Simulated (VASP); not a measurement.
Here is a VASP 6.6.1 calculation.

File INCAR:

```
SYSTEM = AcTe
PREC = Accurate
ENCUT = 520
EDIFF = 1E-6
ISMEAR = 0
SIGMA = 0.05
LREAL = .FALSE.
LASPH = .TRUE.
NELM = 100
ALGO = Normal
ISIF = 2
LWAVE = .FALSE.
LCHARG = .FALSE.
GGA = PE
NBANDS = 25
```

Contents of KPOINTS:

```
Automatic mesh
0
G
  10 10 4
  0 0 0
```

POSCAR

```
AcTe
1.0
    4.5411286667      0.0000000000      0.0000000000
   -2.2705643333      3.9327327872      0.0000000000
    0.0000000000      0.0000000000      8.4935089674
Ac Te
2 2
Direct
    0.0000000000      0.0000000000      0.0000000000
    0.0000000000      0.0000000000      0.5000000000
    0.3333333333      0.6666666667      0.2500000000
    0.6666666667      0.3333333333      0.7500000000
```

Potentials or basis: VASP PAW PBE potentials, release 64 (Ac, Te).

Launch:

```sh
$ cat potpaw_PBE.64/Ac/POTCAR potpaw_PBE.64/Te/POTCAR > POTCAR
$ mpirun -np 1 vasp_std > vasp.out
```

(1) Predict the pressure.

(2) Estimate the band gap on the k mesh.

Answers

(1) 0.4 GPa.

(2) zero (bands 17 and 18 overlap by 0.86 eV).

Caveat: spin-orbit coupling is left out, which moves the levels of the heavy elements.

Run time: the PBE single point behind this (4 atoms in its input) took 85 s of wall time on one MPI rank of Intel Xeon 6975P-C (Granite Rapids). The host was shared with other jobs.
